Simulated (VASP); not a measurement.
# TiO2 (P4_2/mnm) in VASP: notebook, part 2 of 2

VASP 6.6.1. The steps go on from the part before.

**3. Single point, LDA (10.06 Å³/atom)**

Input file INCAR:

```
PREC = Accurate
ENCUT = 520
EDIFF = 1E-6
ISMEAR = 0
SIGMA = 0.05
LREAL = False
LASPH = True
NELM = 60
ALGO = Normal
ISIF = 2
LWAVE = False
LCHARG = False
GGA = CA
NBANDS = 33
```

Input file KPOINTS:

```
regular mesh
0
Gamma
  8 8 10
```

Input file POSCAR:

```
TiO2
1.0
    4.6726479996      0.0000000000      0.0000000000
    0.0000000000      4.6726479996      0.0000000000
    0.0000000000      0.0000000000      2.7652730862
Ti O
2 4
Direct
    0.0000000000      0.0000000000      0.0000000000
    0.5000000000      0.5000000000      0.5000000000
    0.3039457556      0.3039457556      0.0000000000
    0.1960542444      0.8039457556      0.5000000000
    0.6960542444      0.6960542444      0.0000000000
    0.8039457556      0.1960542444      0.5000000000
```

Potentials or basis: VASP PAW LDA potentials, release 64 (Ti_sv, O).

Command:

```console
cat potpaw_LDA.64/Ti_sv/POTCAR potpaw_LDA.64/O/POTCAR > POTCAR
mpirun -np 1 vasp_std > vasp.out
```

OUTCAR:

```text
PREC = Accurate
   ENCUT = 520
   EDIFF = 1E-6
   ISMEAR = 0
   LREAL = False
   LASPH = True
   NELM = 60
   ISIF = 2
   GGA = CA

 ion  position               nearest neighbor table
   1  0.000  0.000  0.000-   4 1.89   6 1.89   4 1.89   6 1.89   5 2.01   3 2.01
   2  0.500  0.500  0.500-   3 1.89   5 1.89   3 1.89   5 1.89   4 2.01   6 2.01
   3  0.304  0.304  0.000-   2 1.89   2 1.89   1 2.01
   4  0.196  0.804  0.500-   1 1.89   1 1.89   2 2.01
   5  0.696  0.696  0.000-   2 1.89   2 1.89   1 2.01
   6  0.804  0.196  0.500-   1 1.89   1 1.89   2 2.01

  LATTYP: Found a simple tetragonal cell.
 ALAT       =     4.6726479996
 C/A-ratio  =     0.5918000000

  Lattice vectors:

 A1 = (   4.6726479996,   0.0000000000,   0.0000000000)
 A2 = (   0.0000000000,   4.6726479996,   0.0000000000)
 A3 = (   0.0000000000,   0.0000000000,   2.7652730862)

Analysis of symmetry for initial positions (statically):
=====================================================================
 Subroutine PRICEL returns:
 Original cell was already a primitive cell.

[... 183 lines left out ...]
 cond. band min:       6.5130167391   @ k =   0.5000   0.5000   0.0000
 fundamental gap:      1.9488922563
 Fermi energy:         4.9638415082

 k-point     1 :       0.0000    0.0000    0.0000
  band No.  band energies     occupation
      1     -51.1341      2.00000
      2     -51.1153      2.00000
      3     -27.8953      2.00000
      4     -27.8953      2.00000
      5     -27.6864      2.00000
      6     -27.6864      2.00000
[... 853 lines left out ...]
     32      10.8456      0.00000
     33      11.6154      0.00000

 [... further k-points ...]

------------------------ aborting loop because EDIFF is reached ----------------------------------------

  FORCE on cell =-STRESS in cart. coord.  units (eV):
  Direction    XX          YY          ZZ          XY          YZ          ZX
  --------------------------------------------------------------------------------------
  -------------------------------------------------------------------------------------
  Total       -1.2218942     -1.2218942      8.9569625      0.0000000      0.0000000      0.0000000
  in kB      -32.4250027    -32.4250027    237.6879583      0.0000000      0.0000000      0.0000000
  external PRESSURE =      57.6126510 kB  Pullay stress =       0.0000000 kB

 VOLUME and BASIS-vectors are now :
 -----------------------------------------------------------------------------
  energy-cutoff  :      520.00
  volume of cell :       60.38
      direct lattice vectors                 reciprocal lattice vectors
     4.672648000  0.000000000  0.000000000     0.214011413  0.000000000  0.000000000
     0.000000000  4.672648000  0.000000000     0.000000000  0.214011413  0.000000000
     0.000000000  0.000000000  2.765273086     0.000000000  0.000000000  0.361627936

 POSITION                                       TOTAL-FORCE (eV/Angst)
 -----------------------------------------------------------------------------------
      0.00000      0.00000      0.00000         0.000000      0.000000      0.000000
      2.33632      2.33632      1.38264         0.000000      0.000000      0.000000
      1.42023      1.42023      0.00000        -0.151940     -0.151940      0.000000
      0.91609      3.75656      1.38264         0.151940     -0.151940      0.000000
      3.25242      3.25242      0.00000         0.151940      0.151940      0.000000
      3.75656      0.91609      1.38264        -0.151940      0.151940      0.000000
 -----------------------------------------------------------------------------------
    total drift:                                0.000000      0.000000      0.000000

  FREE ENERGIE OF THE ION-ELECTRON SYSTEM (eV)
  ---------------------------------------------------
  free  energy   TOTEN  =       -58.5095311797 eV

  energy  without entropy=      -58.5095311797  energy(sigma->0) =      -58.50953118
```

OSZICAR:

```text
N       E                     dE             d eps       ncg     rms          rms(c)
DAV:   1     0.650132461542E+03    0.65013E+03   -0.24258E+04  5948   0.172E+03
DAV:   2     0.201692417371E+02   -0.62996E+03   -0.58311E+03  6466   0.517E+02
DAV:   3    -0.700692029796E+02   -0.90238E+02   -0.88294E+02  8058   0.187E+02
DAV:   4    -0.745919593999E+02   -0.45228E+01   -0.45122E+01  8605   0.398E+01
DAV:   5    -0.747481867197E+02   -0.15623E+00   -0.15621E+00  7734   0.617E+00    0.328E+01
DAV:   6    -0.590890469367E+02    0.15659E+02   -0.69479E+01  7770   0.891E+01    0.115E+01
DAV:   7    -0.588660088350E+02    0.22304E+00   -0.13878E+01  7343   0.351E+01    0.104E+01
DAV:   8    -0.585717568781E+02    0.29425E+00   -0.65236E-01  7312   0.830E+00    0.614E+00
DAV:   9    -0.585568457110E+02    0.14911E-01   -0.60470E-01  8469   0.839E+00    0.218E+00
DAV:  10    -0.585241274664E+02    0.32718E-01   -0.29472E-01  7444   0.619E+00    0.103E+00
DAV:  11    -0.585093634604E+02    0.14764E-01   -0.42121E-02  7378   0.149E+00    0.186E-01
DAV:  12    -0.585097149360E+02   -0.35148E-03   -0.41589E-03  6442   0.571E-01    0.145E-01
DAV:  13    -0.585095616976E+02    0.15324E-03   -0.36965E-04  7602   0.242E-01    0.545E-02
DAV:  14    -0.585095354213E+02    0.26276E-04   -0.18631E-04  7176   0.943E-02    0.197E-02
DAV:  15    -0.585095312075E+02    0.42138E-05   -0.27440E-05  9184   0.484E-02    0.865E-03
DAV:  16    -0.585095311797E+02    0.27763E-07   -0.26989E-06  5925   0.165E-02
   1 F= -.58509531E+02 E0= -.58509531E+02  d E =-.310428E-31
```

stdout:

```text
POSCAR found type information on POSCAR TiO
 POSCAR found :  2 types and       6 ions
 scaLAPACK will be used
 LDA part: xc-table for (Slater(with rela. corr.)+CA(PZ))
 , standard interpolation
 POSCAR, INCAR and KPOINTS ok, starting setup
 FFT: planning ... GRIDC
 FFT: planning ... GRID_SOFT
 FFT: planning ... GRID
 WAVECAR not read
 entering main loop
```

Run time: 4.2 min. Hardware: 1 thread of Intel Xeon Platinum 8259CL at 2.50GHz (Skylake/Cascade Lake), shared host; peak memory 0.25 GiB.

What came out:

```
Free energy            : -58.5095 eV
Pressure               : 5.8 GPa
Largest force          : 0.215 eV/Å
Band gap on the k mesh : 1.95 eV (least direct gap 1.98 eV)
```

Forces on the atoms (eV/Å):
```
Ti   0.000  0.000  0.000
Ti   0.000  0.000  0.000
O   -0.152 -0.152  0.000
O    0.152 -0.152  0.000
O    0.152  0.152  0.000
O   -0.152  0.152  0.000
```

Stress tensor (GPa, compression positive):
```
-3.24  0.00  0.00
 0.00 -3.24  0.00
 0.00  0.00 23.77
```

Levels at points of the mesh, in eV from the valence-band top:
| k point | band 22 | band 23 | band 24 | band 25 | band 26 | band 27 |
| --- | --- | --- | --- | --- | --- | --- |
| (0.00, 0.00, 0.00) | -0.35 | -0.21 | -0.03 | 1.96 | 2.13 | 3.05 |
| (0.50, 0.00, 0.00) | -0.98 | -0.65 | -0.65 | 2.67 | 2.67 | 3.54 |
| (0.50, 0.50, 0.00) | -1.00 | -0.70 | -0.70 | 1.95 | 1.95 | 3.12 |
| (0.00, 0.00, 0.50) | -2.08 | -1.35 | -1.35 | 3.24 | 3.24 | 3.94 |
| (0.50, 0.00, 0.50) | -2.03 | -0.90 | -0.90 | 2.14 | 2.14 | 4.19 |
| (0.50, 0.50, 0.50) | -1.10 | -0.60 | -0.60 | 2.89 | 2.89 | 3.46 |

Caveat: the stress differs along the axes, from -3 to 24 GPa.

**4. Single point, LDA (10.60 Å³/atom)**

This run uses another cell than the first one, of 10.60 Å³/atom.

Input file INCAR:

```
PREC = Accurate ; ENCUT = 520
EDIFF = 1E-6 ; ISMEAR = 0
SIGMA = 0.05 ; LREAL = False
LASPH = True ; NELM = 100
ALGO = Normal ; ISIF = 2
LWAVE = False ; LCHARG = False
NBANDS = 33
```

KPOINTS is that of step 3.

Edit POSCAR of step 3 so:

```diff
@@ -2,5 +2,5 @@
 1.0
-    4.6726479996      0.0000000000      0.0000000000
-    0.0000000000      4.6726479996      0.0000000000
-    0.0000000000      0.0000000000      2.7652730862
+    4.6908870721      0.0000000000      0.0000000000
+    0.0000000000      4.6908870721      0.0000000000
+    0.0000000000      0.0000000000      2.8900555251
 Ti O
```

Potentials or basis: VASP PAW LDA potentials, release 64 (Ti_sv, O).

Command:

```console
cat potpaw_LDA.64/Ti_sv/POTCAR potpaw_LDA.64/O/POTCAR > POTCAR
mpirun -np 1 vasp_std > vasp.out
```

OUTCAR:

```text
PREC = Accurate
   ENCUT = 520
   EDIFF = 1E-6
   ISMEAR = 0
   LREAL = False
   LASPH = True
   NELM = 100
   ISIF = 2

 ion  position               nearest neighbor table
   1  0.000  0.000  0.000-   4 1.94   6 1.94   4 1.94   6 1.94   5 2.02   3 2.02
   2  0.500  0.500  0.500-   3 1.94   5 1.94   3 1.94   5 1.94   4 2.02   6 2.02
   3  0.304  0.304  0.000-   2 1.94   2 1.94   1 2.02
   4  0.196  0.804  0.500-   1 1.94   1 1.94   2 2.02
   5  0.696  0.696  0.000-   2 1.94   2 1.94   1 2.02
   6  0.804  0.196  0.500-   1 1.94   1 1.94   2 2.02

  LATTYP: Found a simple tetragonal cell.
[... 1072 lines left out ...]
  -------------------------------------------------------------------------------------
  Total       -4.9005250     -4.9005250     -1.5973092      0.0000000      0.0000000      0.0000000
  in kB     -123.4630642   -123.4630642    -40.2423602      0.0000000      0.0000000      0.0000000
  external PRESSURE =     -95.7228295 kB  Pullay stress =       0.0000000 kB

 VOLUME and BASIS-vectors are now :
 -----------------------------------------------------------------------------
  energy-cutoff  :      520.00
  volume of cell :       63.59
      direct lattice vectors                 reciprocal lattice vectors
     4.690887072  0.000000000  0.000000000     0.213179295  0.000000000  0.000000000
     0.000000000  4.690887072  0.000000000     0.000000000  0.213179295  0.000000000
     0.000000000  0.000000000  2.890055525     0.000000000  0.000000000  0.346014113

 POSITION                                       TOTAL-FORCE (eV/Angst)
 -----------------------------------------------------------------------------------
      0.00000      0.00000      0.00000         0.000000     -0.000000      0.000000
      2.34544      2.34544      1.44503         0.000000     -0.000000      0.000000
      1.42578      1.42578      0.00000         0.164105      0.164105     -0.000000
      0.91967      3.77122      1.44503        -0.164105      0.164105     -0.000000
      3.26511      3.26511      0.00000        -0.164105     -0.164105      0.000000
      3.77122      0.91967      1.44503         0.164105     -0.164105      0.000000
 -----------------------------------------------------------------------------------
    total drift:                                0.000000      0.000000      0.000000

  FREE ENERGIE OF THE ION-ELECTRON SYSTEM (eV)
  ---------------------------------------------------
  free  energy   TOTEN  =       -58.6467061778 eV

  energy  without entropy=      -58.6467061778  energy(sigma->0) =      -58.64670618
```

stdout:

```text
POSCAR found type information on POSCAR TiO
 POSCAR found :  2 types and       6 ions
 scaLAPACK will be used
 LDA part: xc-table for (Slater(with rela. corr.)+CA(PZ))
 , standard interpolation
 POSCAR, INCAR and KPOINTS ok, starting setup
 FFT: planning ... GRIDC
 FFT: planning ... GRID_SOFT
 FFT: planning ... GRID
 WAVECAR not read
 entering main loop
```

Run time: 4.6 min. Hardware: 1 thread of Intel Xeon Platinum 8259CL at 2.50GHz (Skylake/Cascade Lake), shared host; peak memory 0.26 GiB.

Results:

| Item | Value |
| --- | --- |
| Free energy | -58.6467 eV |
| Pressure | -9.6 GPa |
| Largest force | 0.232 eV/Å |
| Band gap on the k mesh | 1.78 eV |

Forces in eV/Å, atoms in the order of the input:
```
Ti   0.000  0.000  0.000
Ti   0.000  0.000  0.000
O    0.164  0.164  0.000
O   -0.164  0.164  0.000
O   -0.164 -0.164  0.000
O    0.164 -0.164  0.000
```

Stress tensor (GPa, compression positive):
```
-12.35   0.00   0.00
  0.00 -12.35   0.00
  0.00   0.00  -4.02
```

Levels at points of the mesh, in eV from the valence-band top:
| k point | band 20 | band 21 | band 22 | band 23 | band 24 | band 25 | band 26 | band 27 | band 28 | band 29 |
| --- | --- | --- | --- | --- | --- | --- | --- | --- | --- | --- |
| (0.00, 0.00, 0.00) | -1.62 | -0.49 | -0.41 | -0.41 | 0.00 | 1.78 | 1.98 | 2.54 | 2.61 | 2.61 |
| (0.50, 0.00, 0.00) | -3.00 | -1.32 | -1.32 | -0.67 | -0.67 | 2.43 | 2.43 | 3.07 | 3.07 | 3.66 |
| (0.50, 0.50, 0.00) | -2.20 | -1.06 | -1.06 | -1.02 | -1.02 | 1.79 | 1.79 | 2.63 | 2.63 | 3.93 |
| (0.00, 0.00, 0.50) | -2.88 | -2.15 | -2.15 | -1.39 | -1.39 | 2.92 | 2.92 | 3.49 | 3.49 | 3.60 |
| (0.50, 0.00, 0.50) | -2.25 | -1.99 | -1.99 | -0.94 | -0.94 | 1.88 | 1.88 | 3.49 | 3.49 | 3.86 |
| (0.50, 0.50, 0.50) | -2.85 | -1.16 | -1.16 | -0.65 | -0.65 | 2.58 | 2.58 | 3.14 | 3.14 | 3.52 |

Caveat: the stress differs along the axes, from -12 to -4 GPa. A hybrid or GW would open this gap; LDA tends to underestimate it.

**5. Overview**

```tsv
cell	gap on the mesh (eV)	pressure (GPa)	largest force (eV/Å)
a = 4.429, b = 4.429, c = 3.078 Å, 6 atoms	1.78	-1.5	0.12
a = 4.673, b = 4.673, c = 2.765 Å, 6 atoms	1.95	5.8	0.21
a = 4.691, b = 4.691, c = 2.890 Å, 6 atoms	1.78	-9.6	0.23
```

Alike in all rows: task single point; level LDA; potentials or basis VASP PAW LDA potentials, release 64 (Ti_sv, O); no spin polarisation; k mesh 8 × 8 × 10; cutoff (eV) 520; smearing gaussian 0.05 eV.

Caveats: the stress differs along the axes, from -15 to 5 GPa (at least some runs); the stress differs along the axes, from -3 to 24 GPa (at least some runs); the stress differs along the axes, from -12 to -4 GPa (at least some runs).

Total energies depend on the potentials used, so only differences within one code and one set of settings carry meaning.
